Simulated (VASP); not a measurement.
A run of VASP 6.6.1 is set up as follows.

File POSCAR:

```
Ni
1.0
    0.0000000000      1.7330608651      1.7330608651
    1.7330608651      0.0000000000      1.7330608651
    1.7330608651      1.7330608651      0.0000000000
Ni
1
Direct
    0.0000000000      0.0000000000      0.0000000000
```

The input INCAR.step1:

```
  PREC = Accurate
  ENCUT = 520
  ISMEAR = -1
  SIGMA = 0.6
  LREAL = F
  LASPH = T
  NELM = 100
  NBANDS = 11
  GGA = PE
  ALGO = Normal
  EDIFF = 1E-4
  LWAVE = T
  LCHARG = F
```

File INCAR.step2:

```
  PREC = Accurate
  ENCUT = 520
  EDIFF = 1E-7
  ISMEAR = -1
  SIGMA = 0.6
  LREAL = F
  LASPH = T
  NELM = 100
  ALGO = Normal
  ISIF = 2
  LWAVE = F
  LCHARG = F
  METAGGA = R2SCAN
  LMIXTAU = T
  NBANDS = 11
  ISTART = 1
```

The input KPOINTS:

```
regular mesh
0
Gamma
  15 15 15
```

Potentials or basis: VASP PAW PBE potentials, release 64 (Ni).

Launch:

```sh
$ cat potpaw_PBE.64/Ni/POTCAR > POTCAR
$ cp INCAR.step1 INCAR
$ mpirun -np 1 vasp_std > vasp.out
$ cp INCAR.step2 INCAR
$ mpirun -np 1 vasp_std > vasp.out
```

(1) What does it give for the pressure?

(2) Predict the band gap on the k mesh.

Answers

(1) 10.3 GPa.

(2) zero (band 5 reaches 9.72 eV, above the bottom of band 6 at 8.66 eV).

Caveat: the PAW data sets were made with another functional, which shifts forces and pressure a little; the run has no spin polarisation.

Time and hardware: the r2SCAN single point behind this took 26 s of wall time on one MPI rank of Intel Xeon 6975P-C (Granite Rapids). The host was shared with other jobs, which can slow a run.
